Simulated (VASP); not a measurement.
Here is a VASP 6.6.1 calculation.

File INCAR:

```
PREC = Accurate
ENCUT = 520
EDIFF = 1E-7
ISMEAR = -1
SIGMA = 0.02
LREAL = F
LASPH = T
NELM = 100
ALGO = Normal
ISIF = 2
LWAVE = F
LCHARG = T
GGA = PE
LELF = T
LVHAR = T
NBANDS = 26
```

File KPOINTS:

```
Automatic mesh
0
Gamma
  8 8 8
```

The input POSCAR:

```
SiGe
1.0
    1.9839762093      1.1708244067      6.4003363544
   -1.9400250595      1.0946987821      6.4003363544
   -0.0439511499     -2.2655231888      6.4003363544
Si Ge
2 2
Direct
    0.4406300725      0.4369092733      0.4389469253
    0.5593699275      0.5630907267      0.5610530747
    0.9395640500      0.9321846060      0.9361998525
    0.0604359500      0.0678153940      0.0638001475
```

Potentials or basis: VASP PAW PBE potentials, release 64 (Si, Ge_d).

Launch:

```sh
$ cat potpaw_PBE.64/Si/POTCAR potpaw_PBE.64/Ge_d/POTCAR > POTCAR
$ mpirun -np 1 vasp_std > vasp.out
```

Q: Estimate the pressure.

A: 2.2 GPa.

Q: Estimate the largest force.

A: 0.074 eV/Å.

Q: Estimate the band gap on the k mesh.

A: 0.17 eV, indirect (least direct gap 0.74 eV).

Forces in eV/Å, atoms in the order of the input:
```
Si   0.019  0.000  0.071
Si  -0.019  0.000 -0.071
Ge   0.021  0.000 -0.055
Ge  -0.021  0.000  0.055
```

Caveat: the cell differs from its parent crystal (shear xy strain +3.9%). A k mesh can miss the band edges.

Run time: the PBE single point behind this (4 atoms in its input) took 10 min (wall time) on one MPI rank of Intel Xeon 6975P-C (Granite Rapids). The host was shared with other jobs, which can slow a run.
